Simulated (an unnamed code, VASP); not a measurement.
**Te2As3: VASP beside the unnamed code**

The input INCAR:

```
PREC     = Accurate       # precision mode
ENCUT    = 600            # plane-wave cutoff, eV
EDIFF    = 1E-6           # SCF threshold, eV
ISMEAR   = 0              # smearing method
SIGMA    = 0.1            # smearing width, eV
LREAL    = F              # projectors in reciprocal space
LASPH    = T              # aspherical terms in the spheres
NELM     = 60             # most SCF steps
ALGO     = Normal         # electronic algorithm
ISIF     = 3              # what is computed and relaxed
LWAVE    = F              # write WAVECAR
LCHARG   = F              # write CHGCAR
GGA      = PE             # functional
IBRION   = 2              # ionic algorithm
NSW      = 90             # ionic steps
EDIFFG   = -0.04          # ionic threshold
```

The input KPOINTS:

```
regular mesh
0
Gamma
  4 4 4
```

Contents of POSCAR:

```
Te2As3
1.0
    4.4297172300      0.0000000000      0.0000000000
    0.0000000000      4.4297172300      0.0000000000
    0.0000000000      0.0000000000      6.5244367600
Te As
2 3
Direct
    0.0000000000      0.0000000000      0.7211286400
    0.5000000000      0.5000000000      0.2898103300
    0.5000000000      0.0000000000      0.9934612500
    0.0000000000      0.5000000000      0.9934612500
    0.0000000000      0.0000000000      0.2721384500
```

Input for the unnamed code:

```yaml
crystal:
  lattice:
    - [4.42971723, 0.0, 0.0]
    - [0.0, 4.42971723, 0.0]
    - [0.0, 0.0, 6.52443676]
  atoms:
    - { symbol: Te, position: [0.0, 0.0, 0.72112864] }
    - { symbol: Te, position: [0.5, 0.5, 0.28981033] }
    - { symbol: As, position: [0.5, 0.0, 0.99346125] }
    - { symbol: As, position: [0.0, 0.5, 0.99346125] }
    - { symbol: As, position: [0.0, 0.0, 0.27213845] }
basis:
  ecutwfc: 420
kpoints:
  mp_grid: { grid: [4, 4, 4] }
hamiltonian:
  xc: pbe
scf:
  occupations: { method: gaussian, width: 0.1 }
  lower_state_search: "off"
output:
  forces: true
  stress: true
  eigenvalues: true
relax:
  adjacent_minimum: "off"
  f_tol: 0.04
  max_steps: 70
  cell: { stress_tol: 0.4 }
```

Change from the starting cell: species swapped into the Cu3Te2 type (P4mm, No. 99).

Alike in both runs: task relaxation of cell and atoms; functional PBE; k mesh 4 × 4 × 4; occupations gaussian, width 0.1 eV; no spin polarisation.

|  | VASP | unnamed code |
| --- | --- | --- |
| version | VASP 6.6.1 | unnamed code |
| potentials or method | VASP PAW PBE potentials, release 64 (Te, As), cutoff 600 eV | scalar-relativistic, plane waves, PAW |
| valence electrons in the cell | 27 | 77 |

```csv
,VASP,unnamed code,unnamed code less VASP
"gap on the k mesh at the Fermi level, each at its own relaxed structure (eV)",none,none,-
relaxed volume (Å³/atom),30.08,29.88,-0.198
relaxed cell length with the largest relative difference (Å),8.946,8.895,-0.0507
```

A gap of «none» marks a metal or a gap that the smearing closes. VASP's potentials hold 27 valence electrons a cell and the unnamed code's 77, so a difference there can come from the potentials and not from the codes.

Spin-orbit coupling is off throughout. Noted on VASP's run: the volume moved by over 15 %.

Time and hardware:

- unnamed code: 6.4 min of wall time on 1 thread of an Intel Xeon at 2.5 GHz (Skylake/Cascade Lake), started by `dft run input.yaml --threads 1 --pin off --max-ram 2560MiB --backend cpu --events-out ev --progress --plain --runs-dir out`.

Each time is that of a single run on a shared host, so it is rough. The unnamed code's time covers its whole relaxation, of 20 steps. The unnamed code was a development build. These times show the scale of the cost.
